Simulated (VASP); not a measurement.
# Ti2S3 (P6/mmm) in VASP: notebook

Ti2S3 is run at these levels: PBE; tasks: single point.

Program: VASP 6.6.1. These are calculated values, not measurements. Logs are shortened: lines on timing, memory, paths and dates and some standing lists are left out, and cuts for length are marked.

## Step 1: The cell of the first run

The structure is hexagonal, space group P6/mmm (No. 191). The conventional cell has a = 5.185 Å, b = 5.185 Å, c = 4.121 Å, α = 90.00°, β = 90.00°, γ = 120.00°. Within 2.0 Å of Ti (site symmetry -6m2) lie 3 S at 1.50 Å. Within 2.0 Å of S (site symmetry mmm) lie 2 Ti at 1.50 Å.

The cell was generated, and may not be a known phase.

## Step 2: Single point, PBE, collinear spin

Contents of INCAR:

```
SYSTEM = Ti2S3
  PREC = Accurate
  ENCUT = 500
  EDIFF = 1E-6
  ISMEAR = 0
  SIGMA = 0.1
  LREAL = .False.
  LASPH = .True.
  NELM = 200
  ALGO = Normal
  ISIF = 2
  LWAVE = .False.
  LCHARG = .False.
  ISPIN = 2
  MAGMOM = 1 1 0 0 0
  LORBIT = 11
  LMAXMIX = 4
  GGA = PE
  NBANDS = 33
  GGA_COMPAT = .False.
```

Contents of KPOINTS:

```
Automatic mesh
0
Gamma
  6 6 4
  0 0 0
```

Contents of POSCAR:

```
Ti2S3
1.0
    5.1849499400      0.0000000000      0.0000000000
   -2.5924749700      4.4902983700      0.0000000000
    0.0000000000      0.0000000000      4.1213129700
Ti S
2 3
Direct
    0.3333333300      0.6666666700      0.0000000000
    0.6666666700      0.3333333300      0.0000000000
    0.5000000000      0.0000000000      0.0000000000
    0.0000000000      0.5000000000      0.0000000000
    0.5000000000      0.5000000000      0.0000000000
```

Potentials or basis: VASP PAW PBE potentials, release 64 (Ti_sv, S).

Started as:

```
> cat potpaw_PBE.64/Ti_sv/POTCAR potpaw_PBE.64/S/POTCAR > POTCAR
> mpirun -np 1 vasp_std > vasp.out
```

OUTCAR:

```text
SYSTEM = Ti2S3
   PREC = Accurate
   ENCUT = 500
   EDIFF = 1E-6
   ISMEAR = 0
   LREAL = .False.
   LASPH = .True.
   NELM = 200
   ISIF = 2
   ISPIN = 2
   LORBIT = 11
   GGA = PE

 ion  position               nearest neighbor table
   1  0.333  0.667  0.000-   4 1.50   3 1.50   5 1.50
   2  0.667  0.333  0.000-   4 1.50   3 1.50   5 1.50
   3  0.500  0.000  0.000-   1 1.50   2 1.50   4 2.59   5 2.59   5 2.59   4 2.59
   4  0.000  0.500  0.000-   1 1.50   2 1.50   5 2.59   5 2.59   3 2.59   3 2.59
   5  0.500  0.500  0.000-   1 1.50   2 1.50   4 2.59   4 2.59   3 2.59   3 2.59

  LATTYP: Found a hexagonal cell.
 ALAT       =     5.1849499400
 C/A-ratio  =     0.7948607060

  Lattice vectors:

 A1 = (   5.1849499400,   0.0000000000,   0.0000000000)
 A2 = (  -2.5924749700,   4.4902983700,   0.0000000000)
 A3 = (   0.0000000000,   0.0000000000,   4.1213129700)

Analysis of symmetry for initial positions (statically):
=====================================================================
 Subroutine PRICEL returns:
 Original cell was already a primitive cell.

 Routine SETGRP: Setting up the symmetry group for a
 hexagonal supercell.

 Subroutine GETGRP returns: Found 24 space group operations
 (whereof 24 operations were pure point group operations)
 out of a pool of 24 trial point group operations.

The static configuration has the point symmetry D_6h.

Analysis of symmetry for dynamics (positions and initial velocities):
=====================================================================
 Subroutine PRICEL returns:
 Original cell was already a primitive cell.

 Routine SETGRP: Setting up the symmetry group for a
 hexagonal supercell.

 Subroutine GETGRP returns: Found 24 space group operations
 (whereof 24 operations were pure point group operations)
 out of a pool of 24 trial point group operations.

The dynamic configuration has the point symmetry D_6h.

Analysis of structural, dynamic, and magnetic symmetry:
=====================================================================
 Subroutine PRICEL returns:
 Original cell was already a primitive cell.

 Routine SETGRP: Setting up the symmetry group for a
 hexagonal supercell.

 Subroutine GETGRP returns: Found 24 space group operations
 (whereof 24 operations were pure point group operations)
 out of a pool of 24 trial point group operations.
[... 130 lines left out ...]
   AEXX    =    0.0000 exact exchange contribution
   IVDW    =     0    specifies the selected vdW correction
   LEPSILON=     F    determine dielectric tensor
   LRPA    =     F    only Hartree local field effects (RPA)
 spin polarized calculation
 Gauss-broadening in eV      SIGMA  =   0.10
  energy-cutoff  :      500.00
  volume of cell :       95.95
 maximum number of plane-waves:      2457
 NGX is ok and might be reduce to    40
   NGX = 19   NGY = 19   NGZ = 15

 number of electron      41.9999996 magnetization       0.0006277

 number of electron      41.9999996 magnetization      -0.0000369

 Free energy of the ion-electron system (eV)
  ---------------------------------------------------
  ext. energy  EPLUGINS =         0.00000000
  ---------------------------------------------------
  free energy    TOTEN  =        29.49482328 eV

  energy without entropy =       29.50980538  energy(sigma->0) =       29.50231433

 E-fermi :   5.4338     XC(G=0):  -8.7513

 val. band max:        5.4136568693   @ k =   0.1667   0.0000   0.0000
 cond. band min:       5.4451512415   @ k =   0.3333   0.3333   0.5000
 fundamental gap:      0.0314943722
 Fermi energy:         5.4337915486

 spin component 1

 k-point     1 :       0.0000    0.0000    0.0000
  band No.  band energies     occupation
      1     -50.6705      1.00000
      2     -50.4306      1.00000
      3     -30.0961      1.00000
      4     -30.0961      1.00000
      5     -29.2703      1.00000
      6     -29.2703      1.00000
[... 745 lines left out ...]
     32      13.0980      0.00000
     33      14.2014      0.00000
 Fermi energy:         5.4337915486

 spin component 2

 k-point     1 :       0.0000    0.0000    0.0000
  band No.  band energies     occupation
      1     -50.6706      1.00000
      2     -50.4306      1.00000
      3     -30.0961      1.00000
      4     -30.0961      1.00000
      5     -29.2704      1.00000
      6     -29.2704      1.00000
[... 745 lines left out ...]
     32      13.0980      0.00000
     33      14.2014      0.00000

------------------------ aborting loop because EDIFF is reached ----------------------------------------

  FORCE on cell =-STRESS in cart. coord.  units (eV):
  Direction    XX          YY          ZZ          XY          YZ          ZX
  --------------------------------------------------------------------------------------
  -------------------------------------------------------------------------------------
  Total      141.8185310    141.8185313     -1.4145284     -0.0000000     -0.0000000      0.0000000
  in kB     2368.0354609   2368.0354658    -23.6192926     -0.0000000     -0.0000000      0.0000000
  external PRESSURE =    1570.8172114 kB  Pullay stress =       0.0000000 kB

 VOLUME and BASIS-vectors are now :
 -----------------------------------------------------------------------------
  energy-cutoff  :      500.00
  volume of cell :       95.95
      direct lattice vectors                 reciprocal lattice vectors
     5.184949940  0.000000000  0.000000000     0.192865893  0.111351175  0.000000000
    -2.592474970  4.490298370  0.000000000     0.000000000  0.222702350  0.000000000
     0.000000000  0.000000000  4.121312970     0.000000000  0.000000000  0.242641121

 POSITION                                       TOTAL-FORCE (eV/Angst)
 -----------------------------------------------------------------------------------
     -0.00000      2.99353      0.00000         0.000000     -0.000000      0.000000
      2.59247      1.49677      0.00000        -0.000000      0.000000     -0.000000
      2.59247      0.00000      0.00000        -0.000000      0.000000     -0.000000
     -1.29624      2.24515      0.00000        -0.000000      0.000000     -0.000000
      1.29624      2.24515      0.00000        -0.000000      0.000000     -0.000000
 -----------------------------------------------------------------------------------
    total drift:                                0.000000     -0.000000     -0.000000

  FREE ENERGIE OF THE ION-ELECTRON SYSTEM (eV)
  ---------------------------------------------------
  free  energy   TOTEN  =        29.4948232804 eV

  energy  without entropy=       29.5098053782  energy(sigma->0) =       29.50231433

 total charge

# of ion       s       p       d       tot
------------------------------------------
    1        2.572   6.484   5.708  14.764
    2        2.572   6.484   5.708  14.764
    3        1.461   2.579   0.000   4.040
    4        1.461   2.579   0.000   4.040
    5        1.461   2.579   0.000   4.040
--------------------------------------------------
tot          9.527  20.704  11.417  41.648

 magnetization (x)

# of ion       s       p       d       tot
------------------------------------------
    1        0.000   0.000  -0.000  -0.000
    2        0.000   0.000  -0.000  -0.000
    3       -0.000   0.000   0.000   0.000
    4       -0.000   0.000   0.000   0.000
    5       -0.000   0.000   0.000   0.000
--------------------------------------------------
tot          0.000   0.000  -0.000   0.000
```

OSZICAR:

```text
N       E                     dE             d eps       ncg     rms          rms(c)
DAV:   1     0.624723559716E+03    0.62472E+03   -0.21046E+04  2804   0.135E+03
DAV:   2     0.902350573407E+02   -0.53449E+03   -0.51589E+03  2864   0.418E+02
DAV:   3     0.317687650771E+02   -0.58466E+02   -0.57293E+02  4175   0.145E+02
DAV:   4     0.247765283723E+02   -0.69922E+01   -0.68214E+01  4434   0.381E+01
DAV:   5     0.245211396344E+02   -0.25539E+00   -0.25511E+00  3688   0.625E+00    0.107E+02
DAV:   6     0.296708940588E+02    0.51498E+01   -0.27530E+01  3519   0.512E+01    0.811E+01
DAV:   7     0.295760449814E+02   -0.94849E-01   -0.10364E+01  4050   0.295E+01    0.149E+01
DAV:   8     0.295908750865E+02    0.14830E-01   -0.39782E+00  3971   0.155E+01    0.575E+00
DAV:   9     0.295600090878E+02   -0.30866E-01   -0.19995E-01  3747   0.265E+00    0.269E+00
DAV:  10     0.295174879594E+02   -0.42521E-01   -0.14783E-01  3233   0.237E+00    0.153E+00
DAV:  11     0.295029300416E+02   -0.14558E-01   -0.54564E-02  4190   0.167E+00    0.803E-01
DAV:  12     0.294960497545E+02   -0.68803E-02   -0.16697E-02  2940   0.827E-01    0.359E-01
DAV:  13     0.294948583193E+02   -0.11914E-02   -0.86251E-03  3770   0.399E-01    0.128E-01
DAV:  14     0.294949213388E+02    0.63019E-04   -0.10087E-03  3590   0.190E-01    0.982E-02
DAV:  15     0.294948364560E+02   -0.84883E-04   -0.20708E-04  3317   0.904E-02    0.300E-02
DAV:  16     0.294948233552E+02   -0.13101E-04   -0.71696E-05  3159   0.469E-02    0.219E-02
DAV:  17     0.294948230997E+02   -0.25550E-06   -0.16645E-05  3187   0.191E-02    0.604E-03
DAV:  18     0.294948232804E+02    0.18071E-06   -0.42965E-07  2311   0.404E-03
   1 F= 0.29494823E+02 E0= 0.29502314E+02  d E =-.149821E-01  mag=     0.0000
```

Run time: 4.2 min. Hardware: 1 thread of Oxide Virtual Turin-like, shared host; peak memory 0.25 GiB.

What came out:

- Free energy: 29.4948 eV
- Pressure: 157.1 GPa
- Band gap on the k mesh: zero (filled and empty bands overlap)
- Net moment: 0.00 μB per cell
- Valence electrons inside the program's atomic spheres: Ti 14.76; S 4.04

Levels at points of the mesh, in eV from the Fermi level:
Spin up:
```tsv
k point	band 19	band 20	band 21	band 22	band 23	band 24
(0.00, 0.00, 0.00)	-1.93	-1.58	-1.13	-0.80	-0.80	1.65
(0.50, 0.00, 0.00)	-0.95	-0.89	-0.42	0.77	0.81	2.18
(0.00, 0.00, 0.50)	-1.74	-1.10	-1.06	-1.06	0.95	1.89
(0.50, 0.00, 0.50)	-0.58	-0.57	0.83	1.04	1.17	2.35
```
Spin down:
```tsv
k point	band 17	band 18	band 19	band 20	band 21	band 22	band 23	band 24	band 25	band 26
(0.00, 0.00, 0.00)	-2.37	-1.93	-1.93	-1.58	-1.13	-0.80	-0.80	1.65	1.65	1.66
(0.50, 0.00, 0.00)	-4.94	-4.22	-0.95	-0.89	-0.42	0.77	0.81	2.18	3.89	5.17
(0.00, 0.00, 0.50)	-2.34	-1.74	-1.74	-1.10	-1.06	-1.06	0.95	1.89	1.89	3.70
(0.50, 0.00, 0.50)	-5.67	-4.20	-0.58	-0.57	0.83	1.04	1.17	2.35	2.77	4.03
```

Caveat: the k points lie up to 0.38 Å⁻¹ apart, too coarse for converged energies and pressures of a metal; atoms lie so close that the PAW spheres overlap strongly, which falsifies energies and pressures.

## Step 3: Single point, PBE, collinear spin

This run uses another cell than the first one, of 38.32 Å³/atom.

Contents of INCAR:

```
SYSTEM = Ti2S3
  ALGO = Normal
  EDIFF = 1E-6
  ENCUT = 500
  GGA = PE
  GGA_COMPAT = .FALSE.
  ISIF = 2
  ISMEAR = 0
  ISPIN = 2
  LASPH = .TRUE.
  LCHARG = .TRUE.
  LELF = .TRUE.
  LMAXMIX = 4
  LORBIT = 11
  LREAL = .FALSE.
  LVHAR = .TRUE.
  LWAVE = .FALSE.
  MAGMOM = 0.73 0.73 0 0 0
  NBANDS = 33
  NELM = 200
  PREC = Accurate
  SIGMA = 0.1
```

Contents of KPOINTS:

```
k-points
0
G
  3 3 6
  0 0 0
```

Contents of POSCAR:

```
Ti2S3
1.0
    7.8047912403      0.0000000000      0.0000000000
   -3.9023956202      6.7591474853      0.0000000000
    0.0000000000      0.0000000000      3.6320661850
Ti S
2 3
Direct
    0.3333333333      0.6666666667      0.0000000000
    0.6666666667      0.3333333333      0.0000000000
    0.5000000000      0.0000000000      0.0000000000
    0.0000000000      0.5000000000      0.0000000000
    0.5000000000      0.5000000000      0.0000000000
```

Potentials or basis: VASP PAW PBE potentials, release 64 (Ti_sv, S).

Started as:

```
> cat potpaw_PBE.64/Ti_sv/POTCAR potpaw_PBE.64/S/POTCAR > POTCAR
> mpirun -np 1 vasp_std > vasp.out
```

Wall time 6.4 min (1 thread of Oxide Virtual Turin-like, shared host); peak memory 0.38 GiB.

It converged, with:

```
Free energy                                           : -30.9194 eV
Pressure                                              : -0.2 GPa
Band gap on the k mesh                                : zero (filled and empty bands overlap)
Net moment                                            : 2.00 μB per cell
Site moments                                          : Ti +0.82; S -0.08 μB
Valence electrons inside the program's atomic spheres : Ti 10.23; S 3.77
```

Stress tensor (GPa, compression positive):
```
-0.30  0.00  0.00
 0.00 -0.30  0.00
 0.00  0.00 -0.10
```

Levels at points of the mesh, in eV from the Fermi level:
Spin up:
```
           k point  band 18  band 19  band 20  band 21  band 22  band 23  band 24  band 25  band 26  band 27
(0.00, 0.00, 0.00)    -1.65    -1.27    -1.22    -1.02    -0.87     0.15     0.15     0.36     0.36     2.16
(0.00, 0.00, 0.50)    -2.23    -2.23    -0.97    -0.37    -0.37     0.37     0.37     1.05     1.55     1.55
```
Spin down:
```
           k point  band 17  band 18  band 19  band 20  band 21  band 22  band 23  band 24
(0.00, 0.00, 0.00)    -1.49    -1.49    -1.36    -0.96     0.15     0.43     0.56     0.56
(0.00, 0.00, 0.50)    -3.31    -2.26    -2.26    -1.07     0.45     0.45     0.80     0.80
```

## Step 4: Single point, PBE, collinear spin

This run uses another cell than the first one, of 38.32 Å³/atom.

Contents of INCAR:

```
PREC = Accurate ; ENCUT = 500
EDIFF = 1E-6 ; ISMEAR = 0
SIGMA = 0.1 ; LREAL = False
LASPH = True ; NELM = 200
ALGO = Normal ; ISIF = 2
LWAVE = False ; LCHARG = True
ISPIN = 2 ; MAGMOM = 1 1 0 0 0
LORBIT = 11 ; LMAXMIX = 4
GGA = PE ; LELF = True
LVHAR = True ; NBANDS = 33
GGA_COMPAT = False
```

Contents of KPOINTS:

```
regular mesh
0
Gamma
  6 6 4
```

POSCAR is that of step 3.

Started as:

```
> cat potpaw_PBE.64/Ti_sv/POTCAR potpaw_PBE.64/S/POTCAR > POTCAR
> mpirun -np 1 vasp_std > vasp.out
```

It took 32 min on 1 thread of Oxide Virtual Turin-like, shared host; peak memory 0.45 GiB.

It converged, with:

* Free energy: -30.8478 eV
* Pressure: -0.5 GPa
* Net moment: 1.03 μB per cell
* Site moments: Ti +0.43; S -0.05 μB
* Valence electrons inside the program's atomic spheres: Ti 10.22; S 3.77

Stress tensor (GPa, compression positive):
```
-0.34  0.00  0.00
 0.00 -0.34  0.00
 0.00  0.00 -0.76
```

Levels at points of the mesh, in eV from the Fermi level:
Spin up:
| k point | band 18 | band 19 | band 20 | band 21 | band 22 | band 23 | band 24 | band 25 | band 26 | band 27 |
| --- | --- | --- | --- | --- | --- | --- | --- | --- | --- | --- |
| (0.00, 0.00, 0.00) | -1.63 | -1.33 | -0.93 | -0.92 | -0.72 | 0.15 | 0.15 | 0.51 | 0.51 | 2.24 |
| (0.50, 0.00, 0.00) | -1.63 | -1.47 | -1.24 | -0.86 | -0.79 | 0.52 | 0.67 | 1.13 | 1.57 | 1.66 |
| (0.00, 0.00, 0.50) | -2.29 | -2.29 | -1.04 | -0.21 | -0.21 | 0.37 | 0.37 | 1.26 | 1.66 | 1.66 |
| (0.50, 0.00, 0.50) | -2.56 | -2.27 | -1.60 | -0.17 | 0.15 | 0.52 | 0.83 | 1.54 | 1.63 | 1.70 |
Spin down:
```csv
k point,band 16,band 17,band 18,band 19,band 20,band 21,band 22,band 23,band 24,band 25
"(0.00, 0.00, 0.00)",-2.81,-1.55,-1.55,-1.39,-0.97,-0.29,-0.04,0.37,0.37,0.96
"(0.50, 0.00, 0.00)",-2.66,-2.03,-1.56,-1.41,-1.22,-0.21,-0.12,0.89,0.97,1.50
"(0.00, 0.00, 0.50)",-3.34,-3.34,-2.31,-2.31,-1.10,0.23,0.23,0.59,0.59,1.80
"(0.50, 0.00, 0.50)",-3.38,-3.35,-2.56,-2.26,-1.64,0.28,0.59,0.95,1.11,1.89
```

Caveat: the k points lie up to 0.43 Å⁻¹ apart; a moment this small can come from the mesh or the smearing.

## Step 5: Summary

```tsv
cell	k mesh	gap on the mesh (eV)	pressure (GPa)	moment (μB)
a = 5.185, b = 5.185, c = 4.121 Å, angles 90.0, 90.0, 120.0°, 5 atoms	6 × 6 × 4	none	157.1	0.00
a = 7.805, b = 7.805, c = 3.632 Å, angles 90.0, 90.0, 120.0°, 5 atoms	3 × 3 × 6	none	-0.2	2.00
a = 7.805, b = 7.805, c = 3.632 Å, angles 90.0, 90.0, 120.0°, 5 atoms	6 × 6 × 4	none	-0.5	1.03
```

Alike in all rows: task single point; level PBE; potentials or basis VASP PAW PBE potentials, release 64 (Ti_sv, S); spin collinear; cutoff (eV) 500; smearing gaussian 0.1 eV.

Caveats: some runs use coarse meshes; atoms lie so close that the PAW spheres overlap strongly, which falsifies energies and pressures (at least some runs); a moment this small can come from the mesh or the smearing (at least some runs).

Absolute energies hang on the potentials; compare differences alone.

The gap in the log of VASP goes by the Fermi energy; the results here count the filled bands.